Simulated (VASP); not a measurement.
# Y (P6_3/mmc) in VASP: a series of runs

Runs on Y. Level: LDA. Tasks: single point.

Program: VASP 6.6.1. These are calculated values, not measurements. Logs are shortened: lines on timing, memory, paths and dates and some standing lists are left out, and cuts for length are marked.

## (1) The cell of the first run

It takes space group P6_3/mmc (No. 194, hexagonal). Conventional cell: a = 3.539 Å, b = 3.539 Å, c = 5.525 Å, α = 90.00°, β = 90.00°, γ = 120.00°. Y (site symmetry -6m2) has 12 Y at 3.44 to 3.54 Å within 4.5 Å.

## (2) Single point, LDA

INCAR reads:

```
PREC = Accurate ; ENCUT = 520
EDIFF = 1E-6 ; ISMEAR = 0
SIGMA = 0.6 ; LREAL = F
LASPH = T ; NELM = 60
ALGO = Normal ; ISIF = 2
LWAVE = F ; LCHARG = F
GGA = CA ; NBANDS = 18
```

KPOINTS reads:

```
Automatic mesh
0
Gamma
  10 10 6
```

POSCAR reads:

```
Y
1.0
    3.5392700426      0.0000000000      0.0000000000
   -1.7696350213      3.0650977678      0.0000000000
    0.0000000000      0.0000000000      5.5248319794
Y
2
Direct
    0.3333333333      0.6666666667      0.2500000000
    0.6666666667      0.3333333333      0.7500000000
```

Potentials or basis: VASP PAW LDA potentials, release 64 (Y_sv).

Started as:

```console
$ cat potpaw_LDA.64/Y_sv/POTCAR > POTCAR
$ mpirun -np 1 vasp_std > vasp.out
```

OUTCAR:

```text
PREC = Accurate
   ENCUT = 520
   EDIFF = 1E-6
   ISMEAR = 0
   LREAL = F
   LASPH = T
   NELM = 60
   ISIF = 2
   GGA = CA

 ion  position               nearest neighbor table
   1  0.333  0.667  0.250-   2 3.44   2 3.44   2 3.44   2 3.44   2 3.44   2 3.44
   2  0.667  0.333  0.750-   1 3.44   1 3.44   1 3.44   1 3.44   1 3.44   1 3.44

  LATTYP: Found a hexagonal cell.
 ALAT       =     3.5392700426
 C/A-ratio  =     1.5610088840

  Lattice vectors:

 A1 = (   3.5392700426,   0.0000000000,   0.0000000000)
 A2 = (  -1.7696350213,   3.0650977678,   0.0000000000)
 A3 = (   0.0000000000,   0.0000000000,   5.5248319794)

Analysis of symmetry for initial positions (statically):
=====================================================================
 Subroutine PRICEL returns:
 Original cell was already a primitive cell.

 Routine SETGRP: Setting up the symmetry group for a
 hexagonal supercell.

 Subroutine GETGRP returns: Found 24 space group operations
 (whereof 12 operations were pure point group operations)
 out of a pool of 24 trial point group operations.

The static configuration has the point symmetry D_3d.
 The point group associated with its full space group is D_6h.

Analysis of symmetry for dynamics (positions and initial velocities):
=====================================================================
 Subroutine PRICEL returns:
 Original cell was already a primitive cell.

 Routine SETGRP: Setting up the symmetry group for a
 hexagonal supercell.

 Subroutine GETGRP returns: Found 24 space group operations
 (whereof 12 operations were pure point group operations)
 out of a pool of 24 trial point group operations.

The dynamic configuration has the point symmetry D_3d.
 The point group associated with its full space group is D_6h.

 Subroutine INISYM returns: Found 24 space group operations
 (whereof 12 operations are pure point group operations),
 and found     1 'primitive' translations

----------------------------------------------------------------------------------------

                                     Primitive cell

  volume of cell :      59.9345

  direct lattice vectors                    reciprocal lattice vectors
     3.539270043  0.000000000  0.000000000     0.282544137  0.163126934  0.000000000
[... 77 lines left out ...]
   PREC   = accura    normal or accurate (medium, high low for compatibility)
   ISTART =      0    job   : 0-new  1-cont  2-samecut
   ICHARG =      2    charge: 1-file 2-atom 10-const
   ISPIN  =      1    spin polarized calculation?
   LNONCOLLINEAR =      F non collinear calculations
   LSORBIT =      F    spin-orbit coupling
   LASPH  =      T    aspherical Exc in radial PAW
   ENCUT  =  520.0 eV  38.22 Ry    6.18 a.u.   6.58  6.58 10.27*2*pi/ulx,y,z
   NELM   =     60;   NELMIN=  2; NELMDL= -5     # of ELM steps
   EDIFF  = 0.1E-05   stopping-criterion for ELM
   LREAL  =      F    real-space projection
   EDIFFG = 0.1E-04   stopping-criterion for IOM
   NSW    =      0    number of steps for IOM
   IBRION =     -1    ionic relax: 0-MD 1-quasi-New 2-CG
   NFREE  =      0    steps in history (QN), initial steepest desc. (CG)
   ISIF   =      2    stress and relaxation
   ISYM   =      2    0-nonsym 1-usesym 2-fastsym
   POTIM  = 0.5000    time-step for ionic-motion
   TEBEG  =    0.0;   TEEND  =   0.0 temperature during run
   PSTRESS=    0.0 pullay stress
   NELECT =      22.0000    total number of electrons
   NUPDOWN=      -1.0000    fix difference up-down
   EMIN   =  10.00;   EMAX   =-10.00  energy-range for DOS
   EFERMI =   0.00;   METHOD = LEGACY
   ISMEAR =     0;   SIGMA  =   0.60  broadening in eV -4-tet -1-fermi 0-gaus
   EFERMI_NEDOS =   21; number of points for ismear=-14 and -15
   IALGO  =     38    algorithm
   IMIX   =      4    mixing-type and parameters
     AMIX     =   0.40;   BMIX     =  1.00
     AMIX_MAG =   1.60;   BMIX_MAG =  1.00
  volume/ion in A,a.u.               =      29.97       202.23
  Fermi-wavevector in a.u.,A,eV,Ry     =   1.172168  2.215077 18.694117  1.373979
  Thomas-Fermi vector in A             =   2.308601
   LORBIT       =      0    0 simple, 1 ext, 2 COOP (PROOUT), +10 PAW based schemes
   GGA     = CA    functional components
   LHFCALC =     F    Hartree Fock is set to
   AEXX    =    0.0000 exact exchange contribution
   IVDW    =     0    specifies the selected vdW correction
   LEPSILON=     F    determine dielectric tensor
   LRPA    =     F    only Hartree local field effects (RPA)
 non-spin polarized calculation
 Gauss-broadening in eV      SIGMA  =   0.60
  energy-cutoff  :      520.00
  volume of cell :       59.93
 maximum number of plane-waves:      1641
 NGX is ok and might be reduce to    28

 number of electron      22.0000000 magnetization

 Free energy of the ion-electron system (eV)
  ---------------------------------------------------
  ext. energy  EPLUGINS =         0.00000000
  ---------------------------------------------------
  free energy    TOTEN  =       -14.18479753 eV

  energy without entropy =      -13.66113095  energy(sigma->0) =      -13.92296424

 E-fermi :   3.2918     XC(G=0): -10.0032

 val. band max:        3.2068958860   @ k =   0.2000   0.1000   0.0000
 cond. band min:       3.2951575755   @ k =   0.4000   0.1000   0.0000
 fundamental gap:      0.0882616895
 Fermi energy:         3.2918473697

 k-point     1 :       0.0000    0.0000    0.0000
  band No.  band energies     occupation
      1     -38.9404      2.00000
      2     -38.8264      2.00000
      3     -19.4860      2.00000
      4     -18.8183      2.00000
      5     -18.8183      2.00000
      6     -18.6944      2.00000
[... 481 lines left out ...]
      5     -19.0760      2.00000
      6     -18.9762      2.00000
[... 10 lines left out ...]
     17       8.4767      0.00000
     18       8.7562      0.00000

 [... further k-points ...]
[... 5 lines left out ...]
  --------------------------------------------------------------------------------------
  -------------------------------------------------------------------------------------
  Total        0.0460118      0.0460118      0.3035088      0.0000000     -0.0000000      0.0000000
  in kB        1.2299928      1.2299928      8.1134345      0.0000000     -0.0000000      0.0000000
  external PRESSURE =       3.5244734 kB  Pullay stress =       0.0000000 kB

 VOLUME and BASIS-vectors are now :
 -----------------------------------------------------------------------------
  energy-cutoff  :      520.00
  volume of cell :       59.93
      direct lattice vectors                 reciprocal lattice vectors
     3.539270043  0.000000000  0.000000000     0.282544137  0.163126934  0.000000000
    -1.769635021  3.065097768  0.000000000     0.000000000  0.326253867  0.000000000
     0.000000000  0.000000000  5.524831979     0.000000000  0.000000000  0.181000980

 POSITION                                       TOTAL-FORCE (eV/Angst)
 -----------------------------------------------------------------------------------
     -0.00000      2.04340      1.38121         0.000000      0.000000      0.000000
      1.76964      1.02170      4.14362         0.000000     -0.000000      0.000000
 -----------------------------------------------------------------------------------
    total drift:                               -0.000000      0.000000     -0.000000

  FREE ENERGIE OF THE ION-ELECTRON SYSTEM (eV)
  ---------------------------------------------------
  free  energy   TOTEN  =       -14.1847975284 eV

  energy  without entropy=      -13.6611309527  energy(sigma->0) =      -13.92296424
```

stdout:

```text
POSCAR found type information on POSCAR Y
 POSCAR found :  1 types and       2 ions
 scaLAPACK will be used
 LDA part: xc-table for (Slater(with rela. corr.)+CA(PZ))
 , standard interpolation
 POSCAR, INCAR and KPOINTS ok, starting setup
 FFT: planning ... GRIDC
 FFT: planning ... GRID_SOFT
 FFT: planning ... GRID
 WAVECAR not read
 entering main loop
```

Run time: 28 s. Hardware: 1 thread of Intel Xeon 8481C, shared host; peak memory 0.2 GiB.

Results:

* Free energy: -14.1848 eV
* Pressure: 0.4 GPa
* Band gap on the k mesh: zero (bands 11 and 12 overlap by 1.76 eV)

Levels at points of the mesh, in eV from the Fermi level:
```csv
k point,band 8,band 9,band 10,band 11,band 12,band 13,band 14,band 15
"(0.00, 0.00, 0.00)",-21.95,-4.81,-2.01,1.30,1.77,1.77,2.14,2.45
"(0.50, 0.00, 0.00)",-22.06,-1.72,-1.38,-0.96,0.10,1.44,1.56,2.25
"(0.00, 0.00, 0.50)",-22.05,-3.24,-3.24,0.99,0.99,1.67,1.67,1.67
"(0.50, 0.00, 0.50)",-22.15,-1.81,-1.81,0.04,0.04,1.68,1.68,2.91
```

Caveat: so wide a smearing shifts energies and pressures.

## (3) Single point, LDA

INCAR reads:

```
SYSTEM = Y
PREC = Accurate
ENCUT = 520
EDIFF = 1E-7
ISMEAR = 1
SIGMA = 1.0
LREAL = .FALSE.
LASPH = .TRUE.
NELM = 60
ALGO = Normal
ISIF = 2
LWAVE = .FALSE.
LCHARG = .TRUE.
LELF = .TRUE.
LVHAR = .TRUE.
NBANDS = 18
```

KPOINTS reads:

```
Automatic mesh
0
G
  10 10 6
  0 0 0
```

POSCAR is that of step 2.

Potentials or basis: VASP PAW LDA potentials, release 64 (Y_sv).

Started as:

```console
$ cat potpaw_LDA.64/Y_sv/POTCAR > POTCAR
$ mpirun -np 1 vasp_std > vasp.out
```

Run time: 24 s. Hardware: 1 thread of Intel Xeon 8481C, shared host; peak memory 0.2 GiB.

Results (log left out):

```yaml
Free_energy: -13.9460 eV
Pressure: -0.2 GPa
Band_gap_on_the_k_mesh: zero (bands 11 and 12 overlap by 1.76 eV)
```

Stress tensor (GPa, compression positive):
```
-0.31  0.00  0.00
 0.00 -0.31  0.00
 0.00  0.00  0.10
```

Levels at points of the mesh, in eV from the Fermi level:
| k point | band 8 | band 9 | band 10 | band 11 | band 12 | band 13 | band 14 | band 15 |
| --- | --- | --- | --- | --- | --- | --- | --- | --- |
| (0.00, 0.00, 0.00) | -21.99 | -4.83 | -2.03 | 1.29 | 1.75 | 1.75 | 2.12 | 2.43 |
| (0.50, 0.00, 0.00) | -22.09 | -1.73 | -1.39 | -0.98 | 0.08 | 1.41 | 1.54 | 2.23 |
| (0.00, 0.00, 0.50) | -22.08 | -3.26 | -3.26 | 0.97 | 0.97 | 1.65 | 1.65 | 1.65 |
| (0.50, 0.00, 0.50) | -22.19 | -1.82 | -1.82 | 0.02 | 0.02 | 1.67 | 1.67 | 2.89 |

Caveat: so wide a smearing shifts energies and pressures.

## (4) Single point, LDA

INCAR reads:

```
SYSTEM = Y
PREC     = Accurate       ! precision mode
ENCUT    = 520            ! plane-wave cutoff, eV
EDIFF    = 1E-7           ! SCF threshold, eV
ISMEAR   = 0              ! smearing method
SIGMA    = 1.0            ! smearing width, eV
LREAL    = .FALSE.        ! projectors in reciprocal space
LASPH    = .TRUE.         ! aspherical terms in the spheres
NELM     = 80             ! most SCF steps
ALGO     = Normal         ! electronic algorithm
ISIF     = 2              ! what is computed and relaxed
LWAVE    = .FALSE.        ! write WAVECAR
LCHARG   = .TRUE.         ! write CHGCAR
LELF     = .TRUE.         ! ELF
LVHAR    = .TRUE.       
NBANDS   = 18             ! bands
```

KPOINTS is that of step 3.

POSCAR is that of step 3.

Started as:

```console
$ cat potpaw_LDA.64/Y_sv/POTCAR > POTCAR
$ mpirun -np 1 vasp_std > vasp.out
```

Run time: 48 s. Hardware: 1 thread of Intel Xeon (Emerald Rapids), shared host; peak memory 0.2 GiB.

Results (log left out):

| Item | Value |
| --- | --- |
| Free energy | -14.6302 eV |
| Pressure | 1.3 GPa |
| Band gap on the k mesh | zero (bands 11 and 12 overlap by 1.76 eV) |

Stress tensor (GPa, compression positive):
```
0.82 0.00 0.00
0.00 0.82 0.00
0.00 0.00 2.20
```

Levels at points of the mesh, in eV from the Fermi level:
```
           k point  band 7  band 8  band 9  band 10  band 11  band 12  band 13  band 14  band 15  band 16
(0.00, 0.00, 0.00)  -21.96  -21.93   -4.81    -2.01     1.30     1.77     1.77     2.15     2.46     2.46
(0.50, 0.00, 0.00)  -22.14  -22.04   -1.71    -1.38    -0.97     0.09     1.44     1.56     2.25     5.44
(0.00, 0.00, 0.50)  -22.03  -22.03   -3.25    -3.25     1.00     1.00     1.68     1.68     1.68     1.68
(0.50, 0.00, 0.50)  -22.13  -22.13   -1.81    -1.81     0.04     0.04     1.68     1.68     2.92     2.92
```

Caveat: so wide a smearing shifts energies and pressures.

## (5) Single point, LDA

INCAR reads:

```
PREC = Accurate
ENCUT = 520
EDIFF = 1E-7
ISMEAR = 1
SIGMA = 0.2
LREAL = F
LASPH = T
NELM = 100
ALGO = Normal
ISIF = 2
LWAVE = F
LCHARG = T
GGA = CA
LELF = T
LVHAR = T
NBANDS = 18
```

KPOINTS reads:

```
Automatic mesh
0
Gamma
  10 10 6
```

POSCAR is that of step 4.

Started as:

```console
$ cat potpaw_LDA.64/Y_sv/POTCAR > POTCAR
$ mpirun -np 1 vasp_std > vasp.out
```

Wall time 42 s (1 thread of Intel Xeon 8481C, shared host); peak memory 0.2 GiB.

The run converged. Its results:

| Item | Value |
| --- | --- |
| Free energy | -13.8952 eV |
| Pressure | -0.2 GPa |
| Band gap on the k mesh | zero (bands 11 and 12 overlap by 1.77 eV) |

Stress tensor (GPa, compression positive):
```
-0.06  0.00  0.00
 0.00 -0.06  0.00
 0.00  0.00 -0.49
```

Levels at points of the mesh, in eV from the Fermi level:
```csv
k point,band 7,band 8,band 9,band 10,band 11,band 12,band 13,band 14,band 15,band 16
"(0.00, 0.00, 0.00)",-22.02,-21.97,-4.82,-2.03,1.30,1.74,1.74,2.13,2.43,2.43
"(0.50, 0.00, 0.00)",-22.18,-22.09,-1.73,-1.40,-0.97,0.08,1.42,1.55,2.23,5.40
"(0.00, 0.00, 0.50)",-22.08,-22.08,-3.26,-3.26,0.98,0.98,1.65,1.65,1.65,1.65
"(0.50, 0.00, 0.50)",-22.17,-22.17,-1.82,-1.82,0.02,0.02,1.67,1.67,2.90,2.90
```

## (6) The runs side by side

```tsv
smearing	gap on the mesh (eV)	pressure (GPa)
gaussian 0.6 eV	none	0.4
methfessel-paxton 1 eV	none	-0.2
gaussian 1 eV	none	1.3
methfessel-paxton 0.2 eV	none	-0.2
```

Alike in all rows: task single point; level LDA; potentials or basis VASP PAW LDA potentials, release 64 (Y_sv); no spin polarisation; cell as given; k mesh 10 × 10 × 6; cutoff (eV) 520.

Caveats: so wide a smearing shifts energies and pressures (at least some runs).

Absolute energies hang on the potentials; compare differences alone.

The gap in the log of VASP goes by the Fermi energy; the results here count the filled bands.